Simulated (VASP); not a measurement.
# Ba3Ti3H4CO9 in VASP: a series of runs

The runs below take Ba3Ti3H4CO9 through single point, with PBEsol.

All numbers are computed with VASP 6.6.1; they aren't measurements. Logs are shortened: lines on timing, memory, paths and dates and some standing lists are left out, and cuts for length are marked.

## 1. The cell of the first run

The cell holds a slab with vacuum, 20 atoms: a = 5.655 Å, b = 5.655 Å, c = 19.722 Å, α = 90.00°, β = 90.00°, γ = 120.00°.

## 2. Single point, PBEsol

File INCAR:

```
  ALGO = Normal
  EDIFF = 1E-7
  ENCUT = 520
  GGA = PS
  ISIF = 2
  ISMEAR = -1
  LASPH = T
  LCHARG = F
  LREAL = Auto
  LWAVE = F
  NBANDS = 80
  NELM = 80
  PREC = Accurate
  SIGMA = 0.05
```

File KPOINTS:

```
k-points
0
Gamma
  2 2 1
```

File POSCAR:

```
Ba3Ti3H4CO9
1.0
    5.6546840000      0.0000000000      0.0000000000
   -2.8273420000      4.8971000000      0.0000000000
    0.0000000000      0.0000000000     19.7216630000
Ba Ti O C H
3 3 9 1 4
Direct
    0.0000000000      0.0000000000      0.0507056631
    0.6666626426      0.3333401401      0.1655641312
    0.3333299300      0.6666598599      0.2845348285
    0.3333299300      0.6666598599      0.1057111664
    0.0000000000      0.0000000000      0.2206710458
    0.6666803270      0.3333401401      0.3317012364
    0.4971003247      0.9942006494      0.0557153826
    0.0058001900      0.5029098854      0.0557153826
    0.4971096955      0.5029098854      0.0557153826
    0.1626779114      0.3253558228      0.1843657911
    0.6746486234      0.8373322987      0.1843657911
    0.1626836754      0.8373322987      0.1843657911
    0.8319441357      0.6639031263      0.3036914281
    0.3361035331      0.1680586470      0.3036914281
    0.8319477332      0.1680382267      0.3036914281
    0.8642454035      0.4982540687      0.5964152212
    0.6790719680      0.4958853199      0.5779735715
    0.8677039788      0.3159829287      0.5780293477
    1.0473839605      0.6831594209      0.5780547006
    0.8644289893      0.4980907067      0.6523182147
```

Potentials or basis: VASP PAW PBE potentials, release 64 (Ba_sv, Ti_sv, O, C, H).

Launch:

```bash
> cat potpaw_PBE.64/Ba_sv/POTCAR potpaw_PBE.64/Ti_sv/POTCAR potpaw_PBE.64/O/POTCAR potpaw_PBE.64/C/POTCAR potpaw_PBE.64/H/POTCAR > POTCAR
> mpirun -np 1 vasp_std > vasp.out
```

OUTCAR:

```text
EDIFF = 1E-7
   ENCUT = 520
   GGA = PS
   ISIF = 2
   ISMEAR = -1
   LASPH = T
   LREAL = Auto
   NELM = 80
   PREC = Accurate

 ion  position               nearest neighbor table
   1  0.000  0.000  0.051-   9 2.83   8 2.83   7 2.83   7 2.83   8 2.83   9 2.83  11 3.08  12 3.08
                            10 3.08   5 3.35   4 3.44   4 3.44   4 3.44   2 3.97   2 3.97   2 3.97
   2  0.667  0.333  0.166-   9 2.73   8 2.73   7 2.73  10 2.85  12 2.85  11 2.85  11 2.85  12 2.85
                            10 2.85  14 3.17  13 3.17  15 3.17   6 3.28   5 3.44   5 3.44   5 3.44
   3  0.333  0.667  0.285-  10 2.59  12 2.59  11 2.59  14 2.85  13 2.85  15 2.85  15 2.85  13 2.85
                            14 2.85   6 3.39   6 3.39   6 3.39   5 3.50   5 3.50   5 3.50   4 3.53
   4  0.333  0.667  0.106-   8 1.88   9 1.88   7 1.88  10 2.28  12 2.28  11 2.28   1 3.44   1 3.44
                             1 3.44   2 3.47   2 3.47   2 3.47   3 3.53
   5  0.000  0.000  0.221-  11 1.75  12 1.75  10 1.75  15 2.32  13 2.32  14 2.32   1 3.35   2 3.44
                             2 3.44   2 3.44   3 3.50   3 3.50   3 3.50
   6  0.667  0.333  0.332-  13 1.71  15 1.71  14 1.71   2 3.28   3 3.39   3 3.39   3 3.39
   7  0.497  0.994  0.056-   4 1.88   2 2.73   1 2.83   1 2.83
   8  0.006  0.503  0.056-   4 1.88   2 2.73   1 2.83   1 2.83
   9  0.497  0.503  0.056-   4 1.88   2 2.73   1 2.83   1 2.83
  10  0.163  0.325  0.184-   5 1.75   4 2.28   3 2.59   2 2.85   2 2.85   1 3.08
  11  0.675  0.837  0.184-   5 1.75   4 2.28   3 2.59   2 2.85   2 2.85   1 3.08
  12  0.163  0.837  0.184-   5 1.75   4 2.28   3 2.59   2 2.85   2 2.85   1 3.08
  13  0.832  0.664  0.304-   6 1.71   5 2.32   3 2.85   3 2.85   2 3.17
  14  0.336  0.168  0.304-   6 1.71   5 2.32   3 2.85   3 2.85   2 3.17
  15  0.832  0.168  0.304-   6 1.71   5 2.32   3 2.85   3 2.85   2 3.17
  16  0.864  0.498  0.596-  19 1.10  18 1.10  17 1.10  20 1.10
  17  0.679  0.496  0.578-  16 1.10
  18  0.868  0.316  0.578-  16 1.10
  19  0.047  0.683  0.578-  16 1.10
  20  0.864  0.498  0.652-  16 1.10

  LATTYP: Found a hexagonal cell.
 ALAT       =     5.6546840000
 C/A-ratio  =     3.4876684533

  Lattice vectors:

 A1 = (   5.6546840000,   0.0000000000,   0.0000000000)
 A2 = (  -2.8273420000,   4.8971000000,   0.0000000000)
 A3 = (   0.0000000000,   0.0000000000,  19.7216630000)

Analysis of symmetry for initial positions (statically):
=====================================================================
 Subroutine PRICEL returns:
 Original cell was already a primitive cell.

 Routine SETGRP: Setting up the symmetry group for a
 hexagonal supercell.

 Subroutine GETGRP returns: Found  1 space group operations
 (whereof  1 operations were pure point group operations)
 out of a pool of 24 trial point group operations.

The static configuration has the point symmetry C_1 .

Analysis of symmetry for dynamics (positions and initial velocities):
=====================================================================
 Subroutine PRICEL returns:
 Original cell was already a primitive cell.

 Routine SETGRP: Setting up the symmetry group for a
 hexagonal supercell.

 Subroutine GETGRP returns: Found  1 space group operations
 (whereof  1 operations were pure point group operations)
 out of a pool of 24 trial point group operations.

The dynamic configuration has the point symmetry C_1 .

 Subroutine INISYM returns: Found  1 space group operations
 (whereof  1 operations are pure point group operations),
 and found     1 'primitive' translations

----------------------------------------------------------------------------------------

                                     Primitive cell

  volume of cell :     546.1235

  direct lattice vectors                    reciprocal lattice vectors
     5.654684000  0.000000000  0.000000000     0.176844542  0.102101244  0.000000000
    -2.827342000  4.897100000  0.000000000     0.000000000  0.204202487  0.000000000
     0.000000000  0.000000000 19.721663000     0.000000000  0.000000000  0.050705663

[... 47 lines left out ...]
   LRPA    =     F    only Hartree local field effects (RPA)
 non-spin polarized calculation
  energy-cutoff  :      520.00
  volume of cell :      546.12
 maximum number of plane-waves:     14713
   NGX = 21   NGY = 21   NGZ = 73

 number of electron     127.9999991 magnetization

 Free energy of the ion-electron system (eV)
  ---------------------------------------------------
  ext. energy  EPLUGINS =         0.00000000
  ---------------------------------------------------
  free energy    TOTEN  =      -142.74104790 eV

  energy without entropy =     -142.68624741  energy(sigma->0) =     -142.71364765

 E-fermi :  -0.4502     XC(G=0):  -5.6355

 val. band max:       -0.4595542764   @ k =   0.0000   0.0000   0.0000
 cond. band min:      -0.0192322255   @ k =   0.5000   0.0000   0.0000
 fundamental gap:      0.4403220508
 Fermi energy:        -0.4502133544

 k-point     1 :       0.0000    0.0000    0.0000
  band No.  band energies     occupation
      1     -57.6916      2.00000
      2     -57.4907      2.00000
      3     -56.1582      2.00000
      4     -34.3907      2.00000
      5     -34.3906      2.00000
      6     -34.2555      2.00000
[... 68 lines left out ...]
     75       3.0633      0.00000
     76       3.2493      0.00000

 k-point     2 :       0.5000    0.0000    0.0000
  band No.  band energies     occupation
      1     -57.6916      2.00000
      2     -57.4907      2.00000
      3     -56.1582      2.00000
      4     -34.3920      2.00000
      5     -34.3911      2.00000
      6     -34.2558      2.00000
[... 68 lines left out ...]
     75       3.1667      0.00000
     76       3.3682      0.00000

 k-point     3 :       0.0000    0.5000    0.0000
  band No.  band energies     occupation
      1     -57.6916      2.00000
      2     -57.4907      2.00000
      3     -56.1582      2.00000
      4     -34.3921      2.00000
      5     -34.3910      2.00000
      6     -34.2558      2.00000
[... 68 lines left out ...]
     75       3.1664      0.00000
     76       3.3670      0.00000

 k-point     4 :       0.5000    0.5000    0.0000
  band No.  band energies     occupation
      1     -57.6916      2.00000
      2     -57.4907      2.00000
      3     -56.1582      2.00000
      4     -34.3921      2.00000
      5     -34.3910      2.00000
      6     -34.2558      2.00000
[... 68 lines left out ...]
     75       3.1673      0.00000
     76       3.3676      0.00000
 [bands above 76 left out]

------------------------ aborting loop because EDIFF is reached ----------------------------------------

  FORCE on cell =-STRESS in cart. coord.  units (eV):
  Direction    XX          YY          ZZ          XY          YZ          ZX
  --------------------------------------------------------------------------------------
  -------------------------------------------------------------------------------------
  Total        7.8843012      7.9457342     -0.3858006     -0.0022341     -0.0061872     -0.0072426
  in kB       23.1303893     23.3106171     -1.1318337     -0.0065543     -0.0181516     -0.0212478
  external PRESSURE =      15.1030576 kB  Pullay stress =       0.0000000 kB

 VOLUME and BASIS-vectors are now :
 -----------------------------------------------------------------------------
  energy-cutoff  :      520.00
  volume of cell :      546.12
      direct lattice vectors                 reciprocal lattice vectors
     5.654684000  0.000000000  0.000000000     0.176844542  0.102101244  0.000000000
    -2.827342000  4.897100000  0.000000000     0.000000000  0.204202487  0.000000000
     0.000000000  0.000000000 19.721663000     0.000000000  0.000000000  0.050705663

 POSITION                                       TOTAL-FORCE (eV/Angst)
 -----------------------------------------------------------------------------------
      0.00000      0.00000      1.00000         0.000206      0.000143     -1.367733
      2.82730      1.63240      3.26520         0.000571      0.000005     -2.097975
      0.00000      3.26470      5.61150         0.000101      0.000486      0.475143
      0.00000      3.26470      2.08480         0.000220      0.000993     -4.801813
      0.00000      0.00000      4.35200        -0.000042      0.000365      3.885242
      2.82740      1.63240      6.54170         0.000243      0.001068      2.500053
[... 12 lines left out ...]
     -1.66358      3.34550     11.40020        -0.061201     -0.061886      0.021446
      3.47980      2.43920     12.86480        -0.009972     -0.000527     -0.130491
 -----------------------------------------------------------------------------------
    total drift:                               -0.005056     -0.004126      0.001792

  FREE ENERGIE OF THE ION-ELECTRON SYSTEM (eV)
  ---------------------------------------------------
  free  energy   TOTEN  =      -142.7410479007 eV

  energy  without entropy=     -142.6862474091  energy(sigma->0) =     -142.71364765
```

It took 9.7 min on 1 thread of Intel Xeon Platinum 8375C at 2.90GHz (Ice Lake), shared host; peak memory 0.65 GiB.

Results:

```
Free energy   : -142.7410 eV
Largest force : 4.802 eV/Å
```

Forces on the atoms (eV/Å):
```
Ba   0.000  0.000 -1.368
Ba   0.001  0.000 -2.098
Ba   0.000  0.000  0.475
Ti   0.000  0.001 -4.802
Ti   0.000  0.000  3.885
Ti   0.000  0.001  2.500
O    0.000 -1.500  2.258
O    1.299  0.750  2.258
O   -1.299  0.750  2.258
O    0.000  1.351 -1.026
O   -1.170 -0.676 -1.026
O    1.170 -0.676 -1.026
O    0.000  1.502 -0.761
O   -1.299 -0.750 -0.758
O    1.301 -0.751 -0.759
C    0.027 -0.004  0.051
H    0.102  0.001  0.025
H   -0.062  0.061  0.021
H   -0.061 -0.062  0.021
H   -0.010 -0.001 -0.130
```

Levels at points of the mesh, in eV from the Fermi level:
| k point | band 60 | band 61 | band 62 | band 63 | band 64 | band 65 | band 66 | band 67 | band 68 | band 69 |
| --- | --- | --- | --- | --- | --- | --- | --- | --- | --- | --- |
| (0.00, 0.00, 0.00) | -1.26 | -1.26 | -0.10 | -0.10 | -0.05 | -0.01 | 2.05 | 2.05 | 2.10 | 2.47 |
| (0.50, 0.00, 0.00) | -1.26 | -0.82 | -0.66 | -0.62 | -0.22 | 0.43 | 1.78 | 2.23 | 2.34 | 2.46 |
| (0.00, 0.50, 0.00) | -1.26 | -0.82 | -0.66 | -0.62 | -0.22 | 0.43 | 1.78 | 2.23 | 2.34 | 2.46 |
| (0.50, 0.50, 0.00) | -1.26 | -0.82 | -0.66 | -0.62 | -0.22 | 0.43 | 1.78 | 2.23 | 2.34 | 2.46 |

Caveat: the k points lie up to 0.64 Å⁻¹ apart; the PAW data sets were made with another functional, which shifts forces and pressure a little; spin-orbit coupling is left out, which moves the levels of the heavy elements; semilocal functionals often make such compounds metallic where correlation or magnetic order opens a gap, which also shifts bond lengths.

## 3. Single point, PBEsol

File INCAR:

```
ALGO = Normal ; EDIFF = 1E-7
ENCUT = 520 ; GGA = PS
ISIF = 2 ; ISMEAR = -1
LASPH = T ; LCHARG = F
LREAL = Auto ; LWAVE = F
NBANDS = 80 ; NELM = 100
PREC = Accurate ; SIGMA = 0.05
```

KPOINTS is that of step 2.

File POSCAR:

```
Ba3Ti3H4CO9
1.0
    5.6546840000      0.0000000000      0.0000000000
   -2.8273420000      4.8971000000      0.0000000000
    0.0000000000      0.0000000000     19.7216630000
Ba Ti O C H
3 3 9 1 4
Direct
    0.0000000000      0.0000000000      0.0507056631
    0.6666626426      0.3333401401      0.1575070013
    0.3333299300      0.6666598599      0.2837742436
    0.3333299300      0.6666598599      0.1057111664
    0.0000000000      0.0000000000      0.2326375823
    0.6667361162      0.3333809806      0.3287856607
    0.4971003247      0.9942006494      0.0557153826
    0.0058001900      0.5029098854      0.0557153826
    0.4971096955      0.5029098854      0.0557153826
    0.1686508342      0.3373016683      0.1879506814
    0.6627087231      0.8313491658      0.1879456109
    0.1686404427      0.8313491658      0.1879506814
    0.8389203864      0.6778909967      0.3114139005
    0.3221880527      0.1610953421      0.3114443239
    0.8389250676      0.1610545016      0.3114291122
    0.9592856656      0.4980498662      0.5635224575
    0.7747005556      0.4956198566      0.5452075720
    0.9626948528      0.3164934349      0.5450808078
    1.1412074642      0.6831390006      0.5453140539
    0.9600329548      0.4974576790      0.6190857231
```

Potentials or basis: VASP PAW PBE potentials, release 64 (Ba_sv, Ti_sv, O, C, H).

Launch:

```bash
> cat potpaw_PBE.64/Ba_sv/POTCAR potpaw_PBE.64/Ti_sv/POTCAR potpaw_PBE.64/O/POTCAR potpaw_PBE.64/C/POTCAR potpaw_PBE.64/H/POTCAR > POTCAR
> mpirun -np 1 vasp_std > vasp.out
```

Run time: 11 min. Hardware: 1 thread of Intel Xeon Platinum 8375C at 2.90GHz (Ice Lake), shared host; peak memory 0.65 GiB.

The run converged. Its results:

```
Free energy            : -142.9127 eV
Largest force          : 4.255 eV/Å
Band gap on the k mesh : 0.12 eV
```

Forces on the atoms (eV/Å):
```
Ba   0.000  0.000 -1.013
Ba   0.001  0.000 -1.094
Ba   0.000  0.001  1.372
Ti   0.001  0.001 -4.255
Ti  -0.001 -0.001 -0.870
Ti   0.003  0.003  2.118
O    0.000 -1.553  2.171
O    1.345  0.776  2.171
O   -1.345  0.776  2.171
O    0.001 -1.505 -0.011
O    1.304  0.753 -0.011
O   -1.302  0.753 -0.011
O    0.000  1.018 -0.906
O   -0.881 -0.509 -0.902
O    0.883 -0.510 -0.907
C    0.046 -0.003 -0.049
H   -0.037  0.001  0.000
H    0.007 -0.018 -0.028
H    0.006  0.020 -0.027
H   -0.030 -0.003  0.083
```

Levels at points of the mesh, in eV from the valence-band top:
```tsv
k point	band 61	band 62	band 63	band 64	band 65	band 66	band 67	band 68
(0.00, 0.00, 0.00)	-1.21	-0.12	-0.12	0.00	0.12	1.82	1.82	2.06
(0.50, 0.00, 0.00)	-0.79	-0.57	-0.52	-0.22	0.37	1.70	1.88	2.14
(0.00, 0.50, 0.00)	-0.79	-0.57	-0.52	-0.22	0.37	1.70	1.88	2.14
(0.50, 0.50, 0.00)	-0.79	-0.57	-0.52	-0.22	0.37	1.70	1.88	2.14
```

Caveat: the k points lie up to 0.64 Å⁻¹ apart; the PAW data sets were made with another functional, which shifts forces and pressure a little; spin-orbit coupling is left out, which moves the levels of the heavy elements.

## 4. Single point, PBEsol

File INCAR:

```
  ALGO = Normal
  EDIFF = 1E-7
  ENCUT = 520
  GGA = PS
  ISIF = 2
  ISMEAR = -1
  LASPH = True
  LCHARG = True
  LELF = True
  LREAL = Auto
  LVHAR = True
  LWAVE = False
  NBANDS = 80
  NELM = 80
  PREC = Accurate
  SIGMA = 0.05
```

KPOINTS is that of step 3.

File POSCAR:

```
Ba3Ti3H4CO9
1.0
    5.6546840000      0.0000000000      0.0000000000
   -2.8273420000      4.8971000000      0.0000000000
    0.0000000000      0.0000000000     19.7216630000
Ba Ti O C H
3 3 9 1 4
Direct
    0.0000000000      0.0000000000      0.0507056631
    0.6666626426      0.3333401401      0.1467624713
    0.3333299300      0.6666598599      0.2846920161
    0.3333299300      0.6666598599      0.1057111664
   -0.0000176845      0.0000000000      0.2413792387
    0.6669388526      0.3335035021      0.3352404916
    0.4971003247      0.9942006494      0.0557153826
    0.0058001900      0.5029098854      0.0557153826
    0.4971096955      0.5029098854      0.0557153826
    0.1544458154      0.3088562619      0.1876261652
    0.6912084207      0.8456229197      0.1876109535
    0.1544396578      0.8456024994      0.1876210946
    0.8450880346      0.6903677687      0.3088481940
    0.3098202568      0.1549284270      0.3089850993
    0.8451177411      0.1547650650      0.3088836880
    1.0521315894      0.4975597803      0.5308781516
    0.8679508789      0.4961507831      0.5132376514
    1.0551258794      0.3178615916      0.5116252113
    1.2323013572      0.6828939576      0.5128928529
    1.0536126326      0.4947213657      0.5863552176
```

Launch:

```bash
> cat potpaw_PBE.64/Ba_sv/POTCAR potpaw_PBE.64/Ti_sv/POTCAR potpaw_PBE.64/O/POTCAR potpaw_PBE.64/C/POTCAR potpaw_PBE.64/H/POTCAR > POTCAR
> mpirun -np 1 vasp_std > vasp.out
```

Wall time 12 min (1 thread of Intel Xeon Platinum 8375C at 2.90GHz (Ice Lake), shared host); peak memory 0.64 GiB.

The run converged. Its results:

- Free energy: -142.3060 eV
- Largest force: 4.090 eV/Å
- Band gap on the k mesh: 0.04 eV

Forces on the atoms (eV/Å):
```
Ba   0.000  0.000 -0.427
Ba   0.000  0.000  1.798
Ba   0.000  0.001 -0.450
Ti  -0.001  0.001 -3.196
Ti   0.007  0.005 -4.090
Ti   0.003  0.000 -1.275
O    0.000 -2.068  1.365
O    1.792  1.034  1.365
O   -1.792  1.034  1.365
O    0.001  1.429 -0.107
O   -1.236 -0.713 -0.107
O    1.237 -0.712 -0.106
O    0.001 -3.000  1.308
O    2.594  1.497  1.296
O   -2.596  1.500  1.304
C    0.031 -0.006  0.041
H   -0.201  0.000 -0.049
H    0.097 -0.166 -0.095
H    0.093  0.171 -0.083
H   -0.031 -0.007  0.142
```

Levels at points of the mesh, in eV from the valence-band top:
```tsv
k point	band 60	band 61	band 62	band 63	band 64	band 65	band 66	band 67	band 68	band 69
(0.00, 0.00, 0.00)	-0.78	-0.56	-0.14	-0.14	0.00	0.04	1.49	1.49	2.13	2.65
(0.50, 0.00, 0.00)	-0.76	-0.72	-0.50	-0.17	-0.15	0.33	1.35	1.75	2.14	2.81
(0.00, 0.50, 0.00)	-0.76	-0.72	-0.50	-0.17	-0.15	0.33	1.34	1.74	2.13	2.80
(0.50, 0.50, 0.00)	-0.76	-0.72	-0.50	-0.17	-0.15	0.33	1.34	1.74	2.13	2.80
```

Caveat: the k points lie up to 0.64 Å⁻¹ apart; the PAW data sets were made with another functional, which shifts forces and pressure a little; spin-orbit coupling is left out, which moves the levels of the heavy elements.

## 5. Summary

| cell | gap on the mesh (eV) | largest force (eV/Å) |
| --- | --- | --- |
| as given, atomic positions A | - | 4.80 |
| as given, atomic positions B | 0.12 | 4.25 |
| as given, atomic positions C | 0.04 | 4.09 |

Alike in all rows: task single point; level PBEsol; potentials or basis VASP PAW PBE potentials, release 64 (Ba_sv, Ti_sv, O, C, H); no spin polarisation; k mesh 2 × 2 × 1; cutoff (eV) 520; smearing fermi-dirac 0.05 eV.

Caveats: all runs use coarse meshes; the PAW data sets were made with another functional, which shifts forces and pressure a little; spin-orbit coupling is left out, which moves the levels of the heavy elements; semilocal functionals often make such compounds metallic where correlation or magnetic order opens a gap, which also shifts bond lengths (at least some runs).

Total energies depend on the potentials used, so only differences within one code and one set of settings carry meaning.
